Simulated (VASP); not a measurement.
# WS2 (n.pb) in VASP: single point with PBEsol

Aim: the single point of WS2 (n.pb) with PBEsol.

All numbers are computed with VASP 6.6.1; they aren't measurements. Logs are shortened: lines on timing, memory, paths and dates and some standing lists are left out, and cuts for length are marked.

## (1) The cell of the first run

The cell holds a slab with vacuum, 3 atoms: a = 3.146 Å, b = 3.146 Å, c = 25.435 Å, α = 90.00°, β = 90.00°, γ = 120.00°.

## (2) Single point, PBEsol

The input, INCAR:

```
SYSTEM = WS2
ALGO     = Normal         ! electronic algorithm
DIPOL    = 0.5 0.5 0.616
EDIFF    = 1E-6           ! SCF threshold, eV
ENCUT    = 400            ! plane-wave cutoff, eV
GGA      = PS             ! functional
GGA_COMPAT= .FALSE.      
IDIPOL   = 3            
ISIF     = 2              ! what is computed and relaxed
ISMEAR   = 0              ! smearing method
LASPH    = .TRUE.         ! aspherical terms in the spheres
LCHARG   = .TRUE.         ! write CHGCAR
LDIPOL   = .TRUE.       
LELF     = .TRUE.         ! ELF
LREAL    = .FALSE.        ! projectors in reciprocal space
LVACPOTAV= .TRUE.       
LVHAR    = .TRUE.       
LWAVE    = .FALSE.        ! write WAVECAR
NBANDS   = 20             ! bands
NELM     = 120            ! most SCF steps
NELMDL   = -8           
PREC     = Accurate       ! precision mode
SIGMA    = 0.04           ! smearing width, eV
```

The input, KPOINTS:

```
k-points
0
G
  12 12 1
  0 0 0
```

The input, POSCAR:

```
WS2
1.0
    3.1458461128      0.0000000000      0.0000000000
   -1.5729230564      2.7243826501      0.0000000000
    0.0000000000      0.0000000000     25.4349690331
S W
2 1
Direct
    0.6666666667      0.3333333333      0.5521266370
    0.6666666667      0.3333333333      0.6786480716
    0.3333333333      0.6666666667      0.6173397643
```

Potentials or basis: VASP PAW PBE potentials, release 64 (S, W_sv).

The run is started by

```
> cat potpaw_PBE.64/S/POTCAR potpaw_PBE.64/W_sv/POTCAR > POTCAR
> mpirun -np 1 vasp_std > vasp.out
```

OUTCAR:

```text
SYSTEM = WS2
   EDIFF = 1E-6
   ENCUT = 400
   GGA = PS
   ISIF = 2
   ISMEAR = 0
   LASPH = .TRUE.
   LREAL = .FALSE.
   NELM = 120
   NELMDL = -8
   PREC = Accurate

 ion  position               nearest neighbor table
   1  0.667  0.333  0.552-   3 2.46   3 2.46   3 2.46
   2  0.667  0.333  0.679-   3 2.39   3 2.39   3 2.39
   3  0.333  0.667  0.617-   2 2.39   2 2.39   2 2.39   1 2.46   1 2.46   1 2.46

  LATTYP: Found a hexagonal cell.
 ALAT       =     3.1458461128
 C/A-ratio  =     8.0852553243

  Lattice vectors:

 A1 = (   3.1458461128,   0.0000000000,   0.0000000000)
 A2 = (  -1.5729230564,   2.7243826501,   0.0000000000)
 A3 = (   0.0000000000,   0.0000000000,  25.4349690331)

Analysis of symmetry for initial positions (statically):
=====================================================================
 Subroutine PRICEL returns:
 Original cell was already a primitive cell.

 Routine SETGRP: Setting up the symmetry group for a
 hexagonal supercell.

 Subroutine GETGRP returns: Found  6 space group operations
 (whereof  6 operations were pure point group operations)
 out of a pool of 24 trial point group operations.

The static configuration has the point symmetry C_3v.

Analysis of symmetry for dynamics (positions and initial velocities):
=====================================================================
 Subroutine PRICEL returns:
 Original cell was already a primitive cell.

 Routine SETGRP: Setting up the symmetry group for a
 hexagonal supercell.

 Subroutine GETGRP returns: Found  6 space group operations
 (whereof  6 operations were pure point group operations)
 out of a pool of 24 trial point group operations.

The dynamic configuration has the point symmetry C_3v.

 Subroutine INISYM returns: Found  6 space group operations
 (whereof  6 operations are pure point group operations),
 and found     1 'primitive' translations

----------------------------------------------------------------------------------------

                                     Primitive cell

  volume of cell :     217.9901

  direct lattice vectors                    reciprocal lattice vectors
     3.145846113  0.000000000  0.000000000     0.317879503  0.183527817  0.000000000
    -1.572923056  2.724382650  0.000000000     0.000000000  0.367055634  0.000000000
     0.000000000  0.000000000 25.434969033     0.000000000  0.000000000  0.039315951

  length of vectors
     3.145846113  3.145846113 25.434969033     0.367055634  0.367055634  0.039315951

  position of ions in fractional coordinates (direct lattice)
     0.666666667  0.333333333  0.552126637
     0.666666667  0.333333333  0.678648072
     0.333333333  0.666666667  0.617339764

  ion indices of the primitive-cell ions
   primitive index   ion index
                 1           1
                 2           2
                 3           3

----------------------------------------------------------------------------------------

 KPOINTS: k-points

Automatic generation of k-mesh.
 Grid dimensions read from file:
 generate k-points for:   12   12    1

 Generating k-lattice:

  Cartesian coordinates                     Fractional coordinates (reciprocal lattice)
     0.026489959  0.015293985  0.000000000     0.083333333  0.000000000  0.000000000
     0.000000000  0.030587969  0.000000000     0.000000000  0.083333333  0.000000000
     0.000000000  0.000000000  0.039315951     0.000000000  0.000000000  1.000000000

  Length of vectors
     0.030587969  0.030587969  0.039315951

  Shift w.r.t. Gamma in fractional coordinates (k-lattice)
     0.000000000  0.000000000  0.000000000

 Subroutine IBZKPT returns following result:
 ===========================================

 Found     19 irreducible k-points:

 Following reciprocal coordinates:
            Coordinates               Weight
  0.000000  0.000000  0.000000      1.000000
  0.083333  0.000000  0.000000      6.000000
  0.166667  0.000000  0.000000      6.000000
  0.250000  0.000000  0.000000      6.000000
  0.333333  0.000000  0.000000      6.000000
  0.416667  0.000000  0.000000      6.000000
[... 11 lines left out ...]
  0.333333  0.250000  0.000000     12.000000
  0.333333  0.333333  0.000000      2.000000
   k-points           NKPTS =     19   k-points in BZ     NKDIM =     19   number of bands    NBANDS=     20
   number of dos      NEDOS =    301   number of ions     NIONS =      3
   total plane-waves  NPLWV =  96768
   dimension x,y,z NGX =    24 NGY =   24 NGZ =  168
   dimension x,y,z NGXF=    48 NGYF=   48 NGZF=  336
   ions per type =               2   1
   NGX,Y,Z   is equivalent  to a cutoff of  12.68, 12.68, 10.98 a.u.
   NGXF,Y,Z  is equivalent  to a cutoff of  25.37, 25.37, 21.96 a.u.
 SYSTEM =  WS2
   PREC   = accura    normal or accurate (medium, high low for compatibility)
   ISTART =      0    job   : 0-new  1-cont  2-samecut
   ICHARG =      2    charge: 1-file 2-atom 10-const
   ISPIN  =      1    spin polarized calculation?
   LNONCOLLINEAR =      F non collinear calculations
   LSORBIT =      F    spin-orbit coupling
   LASPH  =      T    aspherical Exc in radial PAW
   ENCUT  =  400.0 eV  29.40 Ry    5.42 a.u.   5.13  5.13 41.48*2*pi/ulx,y,z
   NELM   =    120;   NELMIN=  2; NELMDL= -8     # of ELM steps
   EDIFF  = 0.1E-05   stopping-criterion for ELM
   LREAL  =      F    real-space projection
   EDIFFG = 0.1E-04   stopping-criterion for IOM
   NSW    =      0    number of steps for IOM
   IBRION =     -1    ionic relax: 0-MD 1-quasi-New 2-CG
   NFREE  =      0    steps in history (QN), initial steepest desc. (CG)
   ISIF   =      2    stress and relaxation
   ISYM   =      2    0-nonsym 1-usesym 2-fastsym
   POTIM  = 0.5000    time-step for ionic-motion
   TEBEG  =    0.0;   TEEND  =   0.0 temperature during run
   PSTRESS=    0.0 pullay stress
   NELECT =      26.0000    total number of electrons
   NUPDOWN=      -1.0000    fix difference up-down
   EMIN   =  10.00;   EMAX   =-10.00  energy-range for DOS
   EFERMI =   0.00;   METHOD = LEGACY
   ISMEAR =     0;   SIGMA  =   0.04  broadening in eV -4-tet -1-fermi 0-gaus
   EFERMI_NEDOS =   21; number of points for ismear=-14 and -15
   IALGO  =     38    algorithm
   IMIX   =      4    mixing-type and parameters
     AMIX     =   0.40;   BMIX     =  1.00
     AMIX_MAG =   1.60;   BMIX_MAG =  1.00
  volume/ion in A,a.u.               =      72.66       490.36
  Fermi-wavevector in a.u.,A,eV,Ry     =   0.805849  1.522834  8.835523  0.649393
  Thomas-Fermi vector in A             =   1.914171
   LORBIT       =      0    0 simple, 1 ext, 2 COOP (PROOUT), +10 PAW based schemes
   GGA     = PS    functional components
   LHFCALC =     F    Hartree Fock is set to
   AEXX    =    0.0000 exact exchange contribution
   IVDW    =     0    specifies the selected vdW correction
   LEPSILON=     F    determine dielectric tensor
   LRPA    =     F    only Hartree local field effects (RPA)
 non-spin polarized calculation
 Gauss-broadening in eV      SIGMA  =   0.04
  energy-cutoff  :      400.00
  volume of cell :      217.99
 maximum number of plane-waves:      3987
 NGX is ok and might be reduce to    24
   NGX = 11   NGY = 11   NGZ = 83

 dipolmoment           0.000000      0.000000     -0.003719 electrons x Angstroem

 number of electron      25.9999999 magnetization

 dipolmoment           0.000000      0.000000      0.001924 electrons x Angstroem

 Free energy of the ion-electron system (eV)
  ---------------------------------------------------
  ext. energy  EPLUGINS =         0.00000000
  ---------------------------------------------------
  free energy    TOTEN  =       -25.17679066 eV

  energy without entropy =      -25.17679066  energy(sigma->0) =      -25.17679066

 E-fermi :  -2.2302     XC(G=0):  -3.1056

 val. band max:       -2.6233054202   @ k =   0.3333   0.3333   0.0000
 cond. band min:      -0.7872315828   @ k =   0.1667   0.1667   0.0000
 fundamental gap:      1.8360738374
 Fermi energy:        -2.2301979774

 k-point     1 :       0.0000    0.0000    0.0000
  band No.  band energies     occupation
      1     -76.5929      2.00000
      2     -40.8511      2.00000
      3     -40.6473      2.00000
      4     -40.6473      2.00000
      5     -17.3755      2.00000
      6     -15.8344      2.00000
[... 12 lines left out ...]
     19       2.7486      0.00000
     20       3.0198      0.00000

 k-point     2 :       0.0833    0.0000    0.0000
  band No.  band energies     occupation
      1     -76.5916      2.00000
      2     -40.8465      2.00000
      3     -40.6728      2.00000
      4     -40.6533      2.00000
      5     -17.2569      2.00000
      6     -15.7850      2.00000
[... 12 lines left out ...]
     19       2.8930      0.00000
     20       3.2728      0.00000

 k-point     3 :       0.1667    0.0000    0.0000
  band No.  band energies     occupation
      1     -76.5880      2.00000
      2     -40.8342      2.00000
      3     -40.7419      2.00000
      4     -40.6694      2.00000
      5     -16.9185      2.00000
      6     -15.6439      2.00000
[... 12 lines left out ...]
     19       3.3066      0.00000
     20       3.7466      0.00000

 k-point     4 :       0.2500    0.0000    0.0000
  band No.  band energies     occupation
      1     -76.5831      2.00000
      2     -40.8354      2.00000
      3     -40.8167      2.00000
      4     -40.6914      2.00000
      5     -16.4138      2.00000
      6     -15.4336      2.00000
[... 314 lines left out ...]
 k-point    18 :       0.3333    0.2500    0.0000
  band No.  band energies     occupation
      1     -76.5715      2.00000
      2     -40.9531      2.00000
      3     -40.8431      2.00000
      4     -40.7767      2.00000
      5     -14.9789      2.00000
      6     -14.7091      2.00000
[... 12 lines left out ...]
     19       5.1171      0.00000
     20       6.5045      0.00000

 k-point    19 :       0.3333    0.3333    0.0000
  band No.  band energies     occupation
      1     -76.5708      2.00000
      2     -40.9223      2.00000
      3     -40.8894      2.00000
      4     -40.7744      2.00000
      5     -14.9022      2.00000
      6     -14.6351      2.00000
[... 12 lines left out ...]
     19       4.5614      0.00000
     20       6.6994      0.00000

------------------------ aborting loop because EDIFF is reached ----------------------------------------

  FORCE on cell =-STRESS in cart. coord.  units (eV):
  Direction    XX          YY          ZZ          XY          YZ          ZX
  --------------------------------------------------------------------------------------
  -------------------------------------------------------------------------------------
  Total       -0.8063286     -0.8063286     -2.5140799      0.0000000      0.0000000     -0.0000000
  in kB       -5.9263305     -5.9263305    -18.4779109      0.0000000      0.0000000     -0.0000000
  external PRESSURE =     -10.1101906 kB  Pullay stress =       0.0000000 kB

 VOLUME and BASIS-vectors are now :
 -----------------------------------------------------------------------------
  energy-cutoff  :      400.00
  volume of cell :      217.99
      direct lattice vectors                 reciprocal lattice vectors
     3.145846113  0.000000000  0.000000000     0.317879503  0.183527817  0.000000000
    -1.572923056  2.724382650  0.000000000     0.000000000  0.367055634  0.000000000
     0.000000000  0.000000000 25.434969033     0.000000000  0.000000000  0.039315951

 POSITION                                       TOTAL-FORCE (eV/Angst)
 -----------------------------------------------------------------------------------
      1.57292      0.90813     14.04332         0.000000      0.000000      1.505714
      1.57292      0.90813     17.26139        -0.000000      0.000000      0.005634
     -0.00000      1.81626     15.70202         0.000000     -0.000000     -1.511349
 -----------------------------------------------------------------------------------
    total drift:                                0.000000      0.000000      0.000015

  FREE ENERGIE OF THE ION-ELECTRON SYSTEM (eV)
  ---------------------------------------------------
  free  energy   TOTEN  =       -25.1767906579 eV

  energy  without entropy=      -25.1767906579  energy(sigma->0) =      -25.17679066

 vacuum level on the upper side and lower side of the slab         3.054         3.014
```

Run time: 1.8 min. Hardware: 1 thread of Intel Xeon 6975P-C, shared host; peak memory 0.32 GiB.

What came out:

```
Free energy            : -25.1768 eV
Largest force          : 1.511 eV/Å
Band gap on the k mesh : 1.84 eV, indirect (least direct gap 2.05 eV)
```

Forces in eV/Å, atoms in the order of the input:
```
S    0.000  0.000  1.506
S    0.000  0.000  0.006
W    0.000  0.000 -1.511
```

Caveat: the PAW data sets were made with another functional, which shifts forces and pressure a little; spin-orbit coupling is left out, which moves the levels of the heavy elements.
